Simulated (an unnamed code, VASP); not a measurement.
## Two plane-wave programs on Cu

The input INCAR:

```
SYSTEM = Cu
PREC     = Accurate       ! precision mode
ENCUT    = 520            ! plane-wave cutoff, eV
EDIFF    = 1E-6           ! SCF threshold, eV
ISMEAR   = 0              ! smearing method
SIGMA    = 0.15           ! smearing width, eV
LREAL    = .False.        ! projectors in reciprocal space
LASPH    = .True.         ! aspherical terms in the spheres
NELM     = 100            ! most SCF steps
ALGO     = Fast           ! electronic algorithm
ISIF     = 2              ! what is computed and relaxed
LWAVE    = .False.        ! write WAVECAR
LCHARG   = .False.        ! write CHGCAR
GGA      = PE             ! functional
NBANDS   = 18             ! bands
```

The input KPOINTS:

```
Automatic mesh
0
Gamma
  20 20 20
  0 0 0
```

Contents of POSCAR:

```
Cu
1.0
    1.2799986551     -3.8444619062      0.0000000000
    1.2799986551      3.8444619062      0.0000000000
    0.0000000000      0.0000000000      2.3979323794
Cu
2
Direct
    0.1340351705      0.8659648295      0.2500000000
    0.8659648295      0.1340351705      0.7500000000
```

Input for the unnamed code:

```yaml
crystal:
  lattice:
    - [1.2799986551, -3.8444619062, 0.0]
    - [1.2799986551, 3.8444619062, 0.0]
    - [0.0, 0.0, 2.3979323794]
  atoms:
    - { symbol: Cu, position: [0.1340351705, 0.8659648295, 0.25] }
    - { symbol: Cu, position: [0.8659648295, 0.1340351705, 0.75] }
basis:
  ecutwfc: 520.0
kpoints:
  mp_grid: { grid: [20, 20, 20] }
hamiltonian:
  xc: pbe
  pseudopotentials: { kind: paw, paw: { folder: soft_1 } }
scf:
  occupations: { method: gaussian, width: 0.15 }
output:
  forces: true
  stress: true
  eigenvalues: true
```

Change from the starting cell: volume 11.800 Å^3 an atom, stretch along a over the lengths across it, relative to the relaxed cell 1.0835.

Alike in both runs: task single point; functional PBE; k mesh 20 × 20 × 20; occupations gaussian, width 0.15 eV; no spin polarisation.

|  | VASP | unnamed code |
| --- | --- | --- |
| version | VASP 6.6.1 | unnamed code |
| potentials or method | VASP PAW PBE potentials, release 64 (Cu) | scalar-relativistic, plane waves, PAW |
| plane-wave cutoff (eV) | 520 | 520 |
| valence electrons in the cell | 22 | 38 |

The unnamed code gave:

```
gap on the k mesh at the Fermi level (eV)                     : none
pressure (GPa)                                                : 11.7
traceless stress, the component that is largest in VASP (GPa) : -14.06
rms of the force components (eV/Å)                            : 0.136
```

**Question.** What did VASP give for the same quantities?

**Answer.** gap on the k mesh at the Fermi level (eV): none; pressure (GPa): 12.3; traceless stress, the component that is largest in VASP (GPa): -14.19; rms of the force components (eV/Å): 0.133.

Atom by atom the forces differ by 0.003 eV/Å (rms over components). A gap of «none» marks a metal or a gap that the smearing closes. VASP's potentials hold 22 valence electrons a cell and the unnamed code's 38, so a difference there can come from the potentials and not from the codes.

Cost of the runs:

|  | unnamed code | VASP |
| --- | --- | --- |
| wall time | 25 s | not given |
| run on | 2 threads | 1 core |
| processor | Arm Neoverse V1 | Intel Xeon 8259CL |
| launch command | `dft run input.yaml --threads 2 --pin off --max-ram 4096MiB --backend cpu --events-out ev --progress --plain --runs-dir out` | `mpirun -np 1 vasp_std > vasp.out` |

Each run was timed once on a shared host, so it is rough. A time includes anything else that the run computed. The unnamed code was a development build.
